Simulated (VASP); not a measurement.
# Mg (Fm-3m) in VASP: notebook, part 3 of 3

VASP 6.6.1.

## 6. Relaxation of cell and atoms, PBEsol

This run uses another cell than the first one, of 22.47 Å³/atom.

File INCAR:

```
SYSTEM = Mg
ALGO = Fast ; EDIFF = 1E-6
EDIFFG = -0.01 ; ENCUT = 600
GGA = PS ; IBRION = 2
ISIF = 3 ; ISMEAR = 0
LASPH = .True. ; LCHARG = .False.
LREAL = .False. ; LWAVE = .False.
NELM = 60 ; NSW = 80
PREC = Accurate ; SIGMA = 0.1
```

File KPOINTS:

```
k-points
0
Gamma
  16 16 16
  0 0 0
```

File POSCAR:

```
Mg
1.0
    0.0000000000      2.2396490650      2.2396490650
    2.2396490650      0.0000000000      2.2396490650
    2.2396490650      2.2396490650      0.0000000000
Mg
1
Direct
    0.0000000000      0.0000000000      0.0000000000
```

Potentials or basis: VASP PAW PBE potentials, release 64 (Mg).

Run with:

```sh
$ cat potpaw_PBE.64/Mg/POTCAR > POTCAR
$ mpirun -np 1 vasp_std > vasp.out
```

OUTCAR:

```text
SYSTEM = Mg
   EDIFF = 1E-6
   EDIFFG = -0.01
   ENCUT = 600
   GGA = PS
   IBRION = 2
   ISIF = 3
   ISMEAR = 0
   LASPH = .True.
   LREAL = .False.
   NELM = 60
   NSW = 80
   PREC = Accurate

 ion  position               nearest neighbor table
   1  0.000  0.000  0.000-

  LATTYP: Found a face centered cubic cell.
 ALAT       =     4.4792981300

  Lattice vectors:

 A1 = (   0.0000000000,   2.2396490650,   2.2396490650)
 A2 = (   2.2396490650,   0.0000000000,   2.2396490650)
 A3 = (   2.2396490650,   2.2396490650,   0.0000000000)

Analysis of symmetry for initial positions (statically):
=====================================================================
 Subroutine PRICEL returns:
 Original cell was already a primitive cell.

 Routine SETGRP: Setting up the symmetry group for a
 face centered cubic supercell.

 Subroutine GETGRP returns: Found 48 space group operations
 (whereof 48 operations were pure point group operations)
 out of a pool of 48 trial point group operations.

The static configuration has the point symmetry O_h .

[... 202 lines left out ...]
  free energy    TOTEN  =        -1.70988648 eV

  energy without entropy =       -1.70702544  energy(sigma->0) =       -1.70845596

 E-fermi :   2.6478     XC(G=0):  -8.5824

 val. band max:        2.6460453053   @ k =  -0.3750   0.4375   0.1250
 cond. band min:       2.6774536044   @ k =  -0.3125   0.3750   0.1250
 fundamental gap:      0.0314082991
 Fermi energy:         2.6477967040

 k-point     1 :       0.0000    0.0000    0.0000
  band No.  band energies     occupation
      1      -4.3246      2.00000
      2      15.0987      0.00000
      3      15.0987      0.00000
      4      15.0987      0.00000
      5      17.1147      0.00000
[... 177 lines left out ...]
 k-point    24 :      -0.0625    0.0625    0.0000
  band No.  band energies     occupation
      1      -4.0908      2.00000
      2      12.7739      0.00000
      3      13.6022      0.00000
      4      15.3260      0.00000
      5      17.2845      0.00000

 [... further k-points ...]

------------------------ aborting loop because EDIFF is reached ----------------------------------------

  FORCE on cell =-STRESS in cart. coord.  units (eV):
  Direction    XX          YY          ZZ          XY          YZ          ZX
  --------------------------------------------------------------------------------------
  -------------------------------------------------------------------------------------
  Total        0.0098422      0.0098422      0.0098422      0.0000000      0.0000000      0.0000000
  in kB        0.6974522      0.6974522      0.6974522      0.0000000      0.0000000      0.0000000
  external PRESSURE =       0.6974522 kB  Pullay stress =       0.0000000 kB

 VOLUME and BASIS-vectors are now :
 -----------------------------------------------------------------------------
  energy-cutoff  :      600.00
  volume of cell :       22.61
      direct lattice vectors                 reciprocal lattice vectors
    -0.000000000  2.244330658  2.244330658    -0.222783572  0.222783572  0.222783572
     2.244330658  0.000000000  2.244330658     0.222783572 -0.222783572  0.222783572
     2.244330658  2.244330658  0.000000000     0.222783572  0.222783572 -0.222783572

 POSITION                                       TOTAL-FORCE (eV/Angst)
 -----------------------------------------------------------------------------------
      0.00000      0.00000      0.00000        -0.000000     -0.000000     -0.000000
 -----------------------------------------------------------------------------------
    total drift:                                0.000000      0.000000     -0.000000

  FREE ENERGIE OF THE ION-ELECTRON SYSTEM (eV)
  ---------------------------------------------------
  free  energy   TOTEN  =        -1.7098864825 eV

  energy  without entropy=       -1.7070254438  energy(sigma->0) =       -1.70845596

 reached required accuracy - stopping structural energy minimisation
```

OSZICAR:

```text
N       E                     dE             d eps       ncg     rms          rms(c)
DAV:   1    -0.756742412347E+00   -0.75674E+00   -0.77538E+02  1570   0.296E+02
DAV:   2    -0.171492636357E+01   -0.95818E+00   -0.92064E+00  1850   0.173E+01
DAV:   3    -0.171989128208E+01   -0.49649E-02   -0.49578E-02  1850   0.145E+00
DAV:   4    -0.171990707520E+01   -0.15793E-04   -0.15793E-04  1860   0.648E-02
DAV:   5    -0.171990717758E+01   -0.10237E-06   -0.10238E-06  1855   0.393E-03    0.654E-01
RMM:   6    -0.171446465571E+01    0.54425E-02   -0.30349E-04  1450   0.145E-01    0.415E-01
RMM:   7    -0.170971474271E+01    0.47499E-02   -0.12851E-03  1450   0.286E-01    0.218E-02
RMM:   8    -0.170972191634E+01   -0.71736E-05   -0.44321E-05  1450   0.608E-02    0.507E-03
RMM:   9    -0.170972222486E+01   -0.30853E-06   -0.35107E-06  1435   0.159E-02
   1 F= -.17097222E+01 E0= -.17082846E+01  d E =-.170972E+01
       N       E                     dE             d eps       ncg     rms          rms(c)
DAV:   1    -0.170988993431E+01   -0.16802E-03   -0.69575E-04  1895   0.146E-01    0.828E-03
RMM:   2    -0.170988819753E+01    0.17368E-05   -0.20524E-06  1221   0.133E-02    0.526E-03
RMM:   3    -0.170988646201E+01    0.17355E-05   -0.18292E-07   823   0.351E-03    0.234E-04
RMM:   4    -0.170988648248E+01   -0.20469E-07   -0.80826E-09   630   0.907E-04
   2 F= -.17098865E+01 E0= -.17084560E+01  d E =-.164258E-03
```

Run time: 29 s. Hardware: 1 thread of Intel Xeon 8259CL, shared host; peak memory 0.17 GiB.

Results:

```yaml
Free_energy: -1.7099 eV
Relaxed_volume: 22.61 Å³/atom
Relaxed_cell: a = 3.174 Å, b = 3.174 Å, c = 3.174 Å, α = 60.00°, β = 60.00°, γ = 60.00°
Space_group_after_relaxing_to_0.1_Å: Fm-3m (No. 225)
Energy_gained_by_relaxing: 0.2 meV/atom
Ionic_steps: 2
Pressure_after_relaxing: 0.1 GPa
Band_gap_on_the_k_mesh: zero (bands 1 and 2 overlap by 2.73 eV)
```

The path:
| step | energy change (eV) | largest force (eV/Å) | pressure (GPa) | volume (Å³) |
| --- | --- | --- | --- | --- |
| 1 | 0.0000 | 0.0000 | 0.31 | 22.47 |
| 2 | -0.0002 | 0.0000 | 0.07 | 22.61 |

Final structure:
```cif
data_structure
_symmetry_space_group_name_H-M 'P 1'
_symmetry_Int_Tables_number 1
_cell_length_a 3.1740
_cell_length_b 3.1740
_cell_length_c 3.1740
_cell_angle_alpha 60.000
_cell_angle_beta 60.000
_cell_angle_gamma 60.000
_cell_volume 22.61
loop_
_atom_site_label
_atom_site_type_symbol
_atom_site_fract_x
_atom_site_fract_y
_atom_site_fract_z
_atom_site_occupancy
Mg1 Mg 0.00000 0.00000 0.00000 1
```

Caveat: the PAW data sets were made with another functional, which shifts forces and pressure a little. Zero-point motion and thermal expansion aren't in these numbers.

## 7. Summary

| task | cell | k mesh | cutoff (eV) | gap on the mesh (eV) | pressure (GPa) | relaxed volume (Å³/atom) |
| --- | --- | --- | --- | --- | --- | --- |
| single point | a = 2.670 Å, angles 60.0°, 1 atom | 8 × 8 × 8 | 520 | none | 53.1 | - |
| single point | a = 3.167 Å, angles 60.0°, 1 atom | 10 × 10 × 10 | 520 | none | 0.3 | - |
| relaxation of cell and atoms | relaxed from a = 2.670 Å, angles 60.0°, 1 atom | 10 × 10 × 10 | 600 | none | -0.1 | 22.67 |
| single point | a = 3.175 Å, angles 60.0°, 1 atom | 16 × 16 × 16 | 520 | none | 0.0 | - |
| relaxation of cell and atoms | relaxed from a = 3.167 Å, angles 60.0°, 1 atom | 16 × 16 × 16 | 600 | none | 0.1 | 22.61 |

Alike in all rows: level PBEsol; potentials or basis VASP PAW PBE potentials, release 64 (Mg); no spin polarisation; smearing gaussian 0.1 eV.

Caveats: some runs use coarse meshes; the PAW data sets were made with another functional, which shifts forces and pressure a little; the volume moved by over 15 % at a fixed basis, so the end points are rough (at least some runs).

Absolute energies hang on the potentials; compare differences alone.
